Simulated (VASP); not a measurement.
# Zn (Fm-3m) in VASP: single point with PBE

Aim: the single point of Zn with PBE.

Everything below comes from runs of VASP 6.6.1. Logs are shortened: lines on timing, memory, paths and dates and some standing lists are left out, and cuts for length are marked.

## (1) The cell of the first run

Symmetry: Fm-3m, No. 225, cubic system. Conventional cell: a = 3.115 Å, b = 3.115 Å, c = 3.115 Å, α = 90.00°, β = 90.00°, γ = 90.00°. Within 2.9 Å of Zn (site symmetry m-3m) lie 12 Zn at 2.20 Å.

This isn't the form of Zn at room conditions, which is hcp.

## (2) Single point, PBE (7.55 Å³/atom)

INCAR

```
SYSTEM = Zn
PREC = Accurate
ENCUT = 500
EDIFF = 1E-6
ISMEAR = -1
SIGMA = 0.1
LREAL = .False.
LASPH = .True.
NELM = 120
ALGO = Normal
ISIF = 2
LWAVE = .False.
LCHARG = .False.
GGA = PE
NBANDS = 12
GGA_COMPAT = .False.
```

KPOINTS

```
regular mesh
0
Gamma
  21 21 21
  0 0 0
```

POSCAR

```
Zn
1.0
    0.0000000000      1.5573835126      1.5573835126
    1.5573835126      0.0000000000      1.5573835126
    1.5573835126      1.5573835126      0.0000000000
Zn
1
Direct
    0.0000000000      0.0000000000      0.0000000000
```

Potentials or basis: VASP PAW PBE potentials, release 64 (Zn).

Launch:

```
$ cat potpaw_PBE.64/Zn/POTCAR > POTCAR
$ mpirun -np 1 vasp_std > vasp.out
```

OUTCAR:

```text
SYSTEM = Zn
   PREC = Accurate
   ENCUT = 500
   EDIFF = 1E-6
   ISMEAR = -1
   LREAL = .False.
   LASPH = .True.
   NELM = 120
   ISIF = 2
   GGA = PE

 ion  position               nearest neighbor table
   1  0.000  0.000  0.000-

  LATTYP: Found a face centered cubic cell.
 ALAT       =     3.1147670252

  Lattice vectors:

 A1 = (   0.0000000000,   1.5573835126,   1.5573835126)
 A2 = (   1.5573835126,   0.0000000000,   1.5573835126)
 A3 = (   1.5573835126,   1.5573835126,   0.0000000000)

Analysis of symmetry for initial positions (statically):
=====================================================================
 Subroutine PRICEL returns:
 Original cell was already a primitive cell.

 Routine SETGRP: Setting up the symmetry group for a
 face centered cubic supercell.

 Subroutine GETGRP returns: Found 48 space group operations
 (whereof 48 operations were pure point group operations)
 out of a pool of 48 trial point group operations.

The static configuration has the point symmetry O_h .

Analysis of symmetry for dynamics (positions and initial velocities):
=====================================================================
 Subroutine PRICEL returns:
 Original cell was already a primitive cell.

 Routine SETGRP: Setting up the symmetry group for a
 face centered cubic supercell.

 Subroutine GETGRP returns: Found 48 space group operations
 (whereof 48 operations were pure point group operations)
 out of a pool of 48 trial point group operations.

The dynamic configuration has the point symmetry O_h .

 Subroutine INISYM returns: Found 48 space group operations
 (whereof 48 operations are pure point group operations),
 and found     1 'primitive' translations

----------------------------------------------------------------------------------------

                                     Primitive cell

  volume of cell :       7.5547

  direct lattice vectors                    reciprocal lattice vectors
     0.000000000  1.557383513  1.557383513    -0.321051299  0.321051299  0.321051299
     1.557383513  0.000000000  1.557383513     0.321051299 -0.321051299  0.321051299
     1.557383513  1.557383513  0.000000000     0.321051299  0.321051299 -0.321051299

  length of vectors
     2.202472885  2.202472885  2.202472885     0.556077162  0.556077162  0.556077162

  position of ions in fractional coordinates (direct lattice)
     0.000000000  0.000000000  0.000000000

  ion indices of the primitive-cell ions
   primitive index   ion index
                 1           1

----------------------------------------------------------------------------------------

 KPOINTS: regular mesh

Automatic generation of k-mesh.
 Grid dimensions read from file:
 generate k-points for:   21   21   21

 Generating k-lattice:

  Cartesian coordinates                     Fractional coordinates (reciprocal lattice)
    -0.015288157  0.015288157  0.015288157     0.047619048  0.000000000  0.000000000
     0.015288157 -0.015288157  0.015288157     0.000000000  0.047619048  0.000000000
     0.015288157  0.015288157 -0.015288157     0.000000000  0.000000000  0.047619048

  Length of vectors
     0.026479865  0.026479865  0.026479865

  Shift w.r.t. Gamma in fractional coordinates (k-lattice)
     0.000000000  0.000000000  0.000000000

 Subroutine IBZKPT returns following result:
 ===========================================

 Found    286 irreducible k-points:

 Following reciprocal coordinates:
            Coordinates               Weight
  0.000000  0.000000  0.000000      1.000000
  0.047619  0.000000  0.000000      8.000000
  0.095238  0.000000  0.000000      8.000000
  0.142857  0.000000  0.000000      8.000000
  0.190476  0.000000  0.000000      8.000000
  0.238095  0.000000  0.000000      8.000000
[... 16 lines left out ...]
 -0.428571  0.047619  0.000000     24.000000
 -0.380952  0.047619  0.000000     24.000000
 [... further k-points ...]
   k-points           NKPTS =    286   k-points in BZ     NKDIM =    286   number of bands    NBANDS=     12
   number of dos      NEDOS =    301   number of ions     NIONS =      1
   total plane-waves  NPLWV =   4096
   dimension x,y,z NGX =    16 NGY =   16 NGZ =   16
   dimension x,y,z NGXF=    32 NGYF=   32 NGZF=   32
   ions per type =               1
   NGX,Y,Z   is equivalent  to a cutoff of  12.08, 12.08, 12.08 a.u.
   NGXF,Y,Z  is equivalent  to a cutoff of  24.15, 24.15, 24.15 a.u.
 SYSTEM =  Zn
   PREC   = accura    normal or accurate (medium, high low for compatibility)
   ISTART =      0    job   : 0-new  1-cont  2-samecut
   ICHARG =      2    charge: 1-file 2-atom 10-const
   ISPIN  =      1    spin polarized calculation?
   LNONCOLLINEAR =      F non collinear calculations
   LSORBIT =      F    spin-orbit coupling
   LASPH  =      T    aspherical Exc in radial PAW
   ENCUT  =  500.0 eV  36.75 Ry    6.06 a.u.   4.02  4.02  4.02*2*pi/ulx,y,z
   NELM   =    120;   NELMIN=  2; NELMDL= -5     # of ELM steps
   EDIFF  = 0.1E-05   stopping-criterion for ELM
   LREAL  =      F    real-space projection
   EDIFFG = 0.1E-04   stopping-criterion for IOM
   NSW    =      0    number of steps for IOM
   IBRION =     -1    ionic relax: 0-MD 1-quasi-New 2-CG
   NFREE  =      0    steps in history (QN), initial steepest desc. (CG)
   ISIF   =      2    stress and relaxation
   ISYM   =      2    0-nonsym 1-usesym 2-fastsym
   POTIM  = 0.5000    time-step for ionic-motion
   TEBEG  =    0.0;   TEEND  =   0.0 temperature during run
   PSTRESS=    0.0 pullay stress
   NELECT =      12.0000    total number of electrons
   NUPDOWN=      -1.0000    fix difference up-down
   EMIN   =  10.00;   EMAX   =-10.00  energy-range for DOS
   EFERMI =   0.00;   METHOD = LEGACY
   ISMEAR =    -1;   SIGMA  =   0.10  broadening in eV -4-tet -1-fermi 0-gaus
   EFERMI_NEDOS =   21; number of points for ismear=-14 and -15
   IALGO  =     38    algorithm
   IMIX   =      4    mixing-type and parameters
     AMIX     =   0.40;   BMIX     =  1.00
     AMIX_MAG =   1.60;   BMIX_MAG =  1.00
  volume/ion in A,a.u.               =       7.55        50.98
  Fermi-wavevector in a.u.,A,eV,Ry     =   1.910130  3.609623 49.642190  3.648598
  Thomas-Fermi vector in A             =   2.947036
   LORBIT       =      0    0 simple, 1 ext, 2 COOP (PROOUT), +10 PAW based schemes
   GGA     = PE    functional components
   LHFCALC =     F    Hartree Fock is set to
   AEXX    =    0.0000 exact exchange contribution
   IVDW    =     0    specifies the selected vdW correction
   LEPSILON=     F    determine dielectric tensor
   LRPA    =     F    only Hartree local field effects (RPA)
 non-spin polarized calculation
  energy-cutoff  :      500.00
  volume of cell :        7.55
 maximum number of plane-waves:       200
   NGX =  9   NGY =  9   NGZ =  9

 number of electron      11.9999988 magnetization

 Free energy of the ion-electron system (eV)
  ---------------------------------------------------
  ext. energy  EPLUGINS =         0.00000000
  ---------------------------------------------------
  free energy    TOTEN  =         2.36771893 eV

  energy without entropy =        2.37370899  energy(sigma->0) =        2.37071396

 E-fermi :  11.3680     XC(G=0): -15.7903

 val. band max:       11.2912731748   @ k =  -0.4762   0.0952   0.0476
 cond. band min:      11.3742762101   @ k =  -0.3333   0.3810   0.0952
 fundamental gap:      0.0830030353
 Fermi energy:        11.3680053357

 k-point     1 :       0.0000    0.0000    0.0000
  band No.  band energies     occupation
      1      -7.4236      2.00000
      2      -0.5922      2.00000
      3      -0.5922      2.00000
      4      -0.5922      2.00000
      5       0.7229      2.00000
      6       0.7229      2.00000
      7      34.7281      0.00000
      8      39.7586      0.00000
      9      39.7586      0.00000
     10      39.7586      0.00000
     11      43.0987      0.00000
     12      43.0987      0.00000

 k-point     2 :       0.0476    0.0000    0.0000
  band No.  band energies     occupation
      1      -7.3103      2.00000
      2      -0.6191      2.00000
      3      -0.5666      2.00000
      4      -0.5666      2.00000
      5       0.7127      2.00000
      6       0.7127      2.00000
      7      34.3083      0.00000
      8      37.9865      0.00000
      9      39.3868      0.00000
     10      39.3868      0.00000
     11      43.6134      0.00000
     12      43.6134      0.00000

 k-point     3 :       0.0952    0.0000    0.0000
  band No.  band energies     occupation
      1      -6.9752      2.00000
      2      -0.6924      2.00000
      3      -0.4971      2.00000
      4      -0.4971      2.00000
      5       0.6889      2.00000
      6       0.6889      2.00000
      7      32.4214      0.00000
      8      36.4331      0.00000
      9      38.6501      0.00000
     10      38.6501      0.00000
     11      44.7192      0.00000
     12      44.7254      0.00000
[... 286 lines left out ...]
 k-point    23 :      -0.4286    0.0476    0.0000
  band No.  band energies     occupation
      1      -3.2019      2.00000
      2      -0.6577      2.00000
      3      -0.5883      2.00000
      4       1.2430      2.00000
      5       1.5341      2.00000
      6       3.2556      2.00000
      7      12.0447      0.00230
      8      31.8181      0.00000
      9      34.7838      0.00000
     10      36.0555      0.00000
     11      39.5674      0.00000
     12      41.0973      0.00000

 k-point    24 :      -0.3810    0.0476    0.0000
  band No.  band energies     occupation
      1      -3.2512      2.00000
      2      -0.5963      2.00000
      3      -0.5378      2.00000
      4       0.8833      2.00000
      5       1.3709      2.00000
      6       2.2916      2.00000
      7      14.0035      0.00000
      8      31.8534      0.00000
      9      34.8938      0.00000
     10      37.0320      0.00000
     11      39.3886      0.00000
     12      41.7543      0.00000

 [... further k-points ...]

------------------------ aborting loop because EDIFF is reached ----------------------------------------

  FORCE on cell =-STRESS in cart. coord.  units (eV):
  Direction    XX          YY          ZZ          XY          YZ          ZX
  --------------------------------------------------------------------------------------
  -------------------------------------------------------------------------------------
  Total       13.6734822     13.6734822     13.6734822     -0.0000000     -0.0000000     -0.0000000
  in kB     2899.8330787   2899.8330787   2899.8330787     -0.0000000     -0.0000000     -0.0000000
  external PRESSURE =    2899.8330787 kB  Pullay stress =       0.0000000 kB

 VOLUME and BASIS-vectors are now :
 -----------------------------------------------------------------------------
  energy-cutoff  :      500.00
  volume of cell :        7.55
      direct lattice vectors                 reciprocal lattice vectors
     0.000000000  1.557383513  1.557383513    -0.321051299  0.321051299  0.321051299
     1.557383513  0.000000000  1.557383513     0.321051299 -0.321051299  0.321051299
     1.557383513  1.557383513  0.000000000     0.321051299  0.321051299 -0.321051299

 POSITION                                       TOTAL-FORCE (eV/Angst)
 -----------------------------------------------------------------------------------
      0.00000      0.00000      0.00000         0.000000      0.000000     -0.000000
 -----------------------------------------------------------------------------------
    total drift:                                0.000000      0.000000     -0.000000

  FREE ENERGIE OF THE ION-ELECTRON SYSTEM (eV)
  ---------------------------------------------------
  free  energy   TOTEN  =         2.3677189295 eV

  energy  without entropy=        2.3737089887  energy(sigma->0) =        2.37071396
```

Run time: 9.1 s. Hardware: 1 thread of Intel Xeon 8481C, shared host; peak memory 0.13 GiB.

What came out:

| Item | Value |
| --- | --- |
| Free energy | 2.3677 eV |
| Pressure | 290.0 GPa |
| Band gap on the k mesh | zero (bands 6 and 7 overlap by 1.59 eV) |

Levels at points of the mesh, in eV from the Fermi level:
```csv
k point,band 2,band 3,band 4,band 5,band 6,band 7,band 8,band 9,band 10,band 11
"(0.00, 0.00, 0.00)",-11.96,-11.96,-11.96,-10.65,-10.65,23.36,28.39,28.39,28.39,31.73
```

Caveat: the cell stands under pressure.

The gap in the log of VASP goes by the Fermi energy; the results here count the filled bands.